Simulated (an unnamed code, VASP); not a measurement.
## Two plane-wave programs on SnO2

```
Sn O
1.0
     4.84804    0.00000    0.00000
     0.00000    4.84805    0.00000
     0.00000    0.00000    3.33933
Sn O
2 4
Cartesian
  2.4240 2.4240 1.6697
  0.0000 0.0000 0.0000
  1.4917 1.4918 0.0000
  3.9157 0.9322 1.6697
  0.9323 3.9158 1.6697
  3.3564 3.3563 0.0000
```

Alike in both runs: functional PBE; k mesh 6 × 6 × 10; occupations gaussian, width 0.05 eV; no spin polarisation.

The unnamed code relaxed the structure, and its values are those at the end. VASP's run is a single point on that final structure, the one shown.

```csv
,VASP,unnamed code
version,VASP 6.6.1,unnamed code
potentials or method,"VASP PAW PBE potentials, release 64 (Sn_d, O)","scalar-relativistic, plane waves, PAW"
plane-wave cutoff (eV),520,520
valence electrons in the cell,52,52
```

|  | VASP | unnamed code | unnamed code less VASP |
| --- | --- | --- | --- |
| gap on the k mesh at the Fermi level (eV) | 0.18 | 0.19 | +0.014 |
| least direct gap on the mesh (eV) | 0.18 | 0.19 | +0.014 |
| pressure (GPa) | -6.6 | -7.1 | -0.51 |
| rms of the force components (eV/Å) | 0.006 | 0.000 | -0.0058 |

The functional is the same, so the differences come from potentials, cutoffs and numerics. The unnamed code's warnings: stress scf threshold loose.

How long it took:

|  | unnamed code | VASP |
| --- | --- | --- |
| wall time | 9.5 s | not given |
| run on | 2 threads | 1 core |
| processor | AMD EPYC 9R45 (Zen 5) | Intel Xeon 6975P-C (Granite Rapids) |
| launch command | `dft run input.yaml --threads 2 --pin off --max-ram 4096MiB --backend cpu --events-out ev --progress --plain --runs-dir out` | `mpirun -np 1 vasp_std > vasp.out` |

Each run was timed once on a shared host, so it is rough. The unnamed code's time covers its whole relaxation, of 3 steps. The unnamed code was a development build.
